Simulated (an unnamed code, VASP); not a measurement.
## S3O: VASP beside the unnamed code

```
S O
1.0
     2.91823    0.00000    0.00000
     0.00000    4.08207    0.00000
     0.00000    0.00000    5.68631
S O
3 1
Direct
  0.00000 0.50000 0.00000
  0.50000 0.22530 0.50000
  0.50000 0.77470 0.50000
  0.00000 0.00000 0.00000
```

Change from the starting cell: species swapped into the Mn3Fe type (Pmmm, No. 47).

Alike in both runs: functional PBE; dispersion D3(BJ); k mesh 16 × 12 × 8; occupations gaussian, width 0.1 eV; no spin polarisation.

The unnamed code relaxed the structure, and its values are those at the end. VASP's run is a single point on that final structure, the one shown.

|  | VASP | unnamed code |
| --- | --- | --- |
| version | VASP 6.6.1 | unnamed code |
| potentials or method | VASP PAW PBE potentials, release 64 (S, O) | scalar-relativistic, plane waves, PAW |
| plane-wave cutoff (eV) | 520 | 420 |
| valence electrons in the cell | 24 | 24 |

```csv
,VASP,unnamed code,unnamed code less VASP
gap on the k mesh at the Fermi level (eV),none,none,-
pressure (GPa),-0.5,0.0,+0.43
rms of the force components (eV/Å),0.139,0.003,-0.1352
```

A gap of «none» marks a metal or a gap that the smearing closes. One of these differences is far larger than is usual between the two programs; its cause wasn't traced.

Time and hardware:

|  | VASP | unnamed code |
| --- | --- | --- |
| wall time | not given | 192 s |
| run on | 1 core | 1 thread |
| processor | AMD EPYC 7R13 (Zen 3) | Intel Xeon at 2.5 GHz (Skylake/Cascade Lake) |
| launch command | `mpirun -np 1 vasp_std > vasp.out` | `dft run input.yaml --threads 1 --pin off --max-ram 2560MiB --backend cpu --events-out ev --progress --plain --runs-dir out` |

Each run was timed once on a shared host, so it is rough. The unnamed code's time covers its whole relaxation, of 5 steps. The unnamed code was a development build.
